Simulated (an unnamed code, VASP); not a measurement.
# GaN in VASP and in the unnamed code

```
Ga N
1.0
     3.21843    0.14081    0.00000
    -1.48727    2.71684    0.00000
     0.00000    0.00000    5.24303
Ga N
2 2
Cartesian
  0.0813 1.8582 5.2385
  1.6499 0.9995 2.6170
  0.0813 1.8582 1.9707
  1.6499 0.9995 4.5922
```

Change from the starting cell: strain +0.0875 x Voigt [0, 0, 0, 0, 0, 1], atoms carried along.

Alike in both runs: task single point; functional PBE; k mesh 12 × 12 × 6; occupations gaussian, width 0.05 eV; no spin polarisation.

|  | VASP | unnamed code |
| --- | --- | --- |
| version | VASP 6.6.1 | unnamed code |
| potentials or method | VASP PAW PBE potentials, release 64 (Ga_d, N), cutoff 520 eV | scalar-relativistic, plane waves, PAW |
| valence electrons in the cell | 36 | 36 |

|  | VASP | unnamed code | unnamed code less VASP |
| --- | --- | --- | --- |
| gap on the k mesh at the Fermi level (eV) | 1.48 | 1.47 | -0.004 |
| least direct gap on the mesh (eV) | 1.48 | 1.47 | -0.004 |
| pressure (GPa) | 1.3 | 1.2 | -0.07 |
| traceless stress, the component that is largest in VASP (GPa) | -12.46 | -12.50 | -0.035 |
| rms of the force components (eV/Å) | 0.401 | 0.408 | +0.0067 |

Atom by atom the forces differ by 0.007 eV/Å (rms over components). The functional is the same, so the differences come from potentials, cutoffs and numerics.

Time and hardware:

- unnamed code: 12 s of wall time on 1 thread of an Intel Xeon 6975P-C (Granite Rapids), started by `dft run input.yaml --threads 1 --pin off --max-ram 2560MiB --backend cpu --events-out ev --progress --plain --runs-dir out`.

Each run was timed once on a host shared with other jobs, which can slow it. A run may also have computed things that aren't shown. The unnamed code was a development build. These times show the scale of the cost.
